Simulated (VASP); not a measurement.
Input of a VASP 6.6.1 run:

File INCAR:

```
PREC = Accurate ; ENCUT = 520
EDIFF = 1E-6 ; ISMEAR = 0
SIGMA = 0.1 ; LREAL = Auto
LASPH = T ; NELM = 60
ALGO = Normal ; ISIF = 2
LWAVE = F ; LCHARG = F
LDIPOL = T ; IDIPOL = 3
DIPOL = 0.5 0.5 0.324 ; GGA = PE
NBANDS = 42
```

Contents of KPOINTS:

```
regular mesh
0
Gamma
  5 3 1
```

Contents of POSCAR:

```
Al18H
1.0
    5.7070863110      0.0000000000      0.0000000000
   -1.4267715777      9.7014842373      0.0000000000
    0.0000000000      0.0000000000     20.2903703481
Al H
18 1
Direct
    0.2662216041      0.0648864163      0.1971378507
    0.7662216041      0.0648864163      0.1971378507
    0.3354806058      0.3419224231      0.2462112388
    0.8354806058      0.3419224231      0.2462112388
    0.1493324061      0.5973296244      0.2560259164
    0.6493324061      0.5973296244      0.2560259164
    0.4631842064      0.8527368258      0.2658405941
    0.9631842064      0.8527368258      0.2658405941
    0.0319772070      0.1277109165      0.3154271774
    0.5319772070      0.1277109165      0.3154271774
    0.0997917582      0.4042231291      0.3707799915
    0.5997917582      0.4042231291      0.3707799915
    0.4144000518      0.6596656508      0.3785021759
    0.9144000518      0.6596656508      0.3785021759
    0.2263076905      0.9110819252      0.3874246333
    0.7263076905      0.9110819252      0.3874246333
    0.2962427210      0.1814071991      0.4332286793
    0.7962427210      0.1814071991      0.4332286793
    0.5462427210      0.6814071991      0.4508915865
```

Potentials or basis: VASP PAW PBE potentials, release 64 (Al, H).

Run with:

```console
$ cat potpaw_PBE.64/Al/POTCAR potpaw_PBE.64/H/POTCAR > POTCAR
$ mpirun -np 1 vasp_std > vasp.out
```

**Question.** Estimate the band gap on the k mesh.

**Answer.** Zero (an odd number of electrons rules out a gap without spin polarisation).

**Question.** What does it give for the largest force?

**Answer.** 0.307 eV/Å.

Forces in eV/Å, atoms in the order of the input:
```
Al  -0.066  0.205  0.028
Al   0.067  0.197  0.022
Al  -0.023 -0.072  0.028
Al   0.037  0.083  0.023
Al  -0.043 -0.107  0.024
Al   0.018 -0.021  0.226
Al  -0.038 -0.164  0.009
Al   0.066 -0.068 -0.120
Al   0.038 -0.022  0.010
Al  -0.034  0.119 -0.036
Al  -0.038 -0.030 -0.084
Al   0.073 -0.141 -0.107
Al  -0.263 -0.158  0.002
Al   0.239 -0.028 -0.030
Al  -0.153  0.035 -0.026
Al   0.146  0.244 -0.013
Al   0.013 -0.017  0.026
Al  -0.006 -0.038  0.026
H   -0.033 -0.019 -0.009
```

Time and hardware: the PBE single point behind this (19 atoms in its input) took 19 min of wall time on one MPI rank of Intel Xeon Platinum 8259CL (Skylake/Cascade Lake). The host was shared with other jobs, which can slow a run.
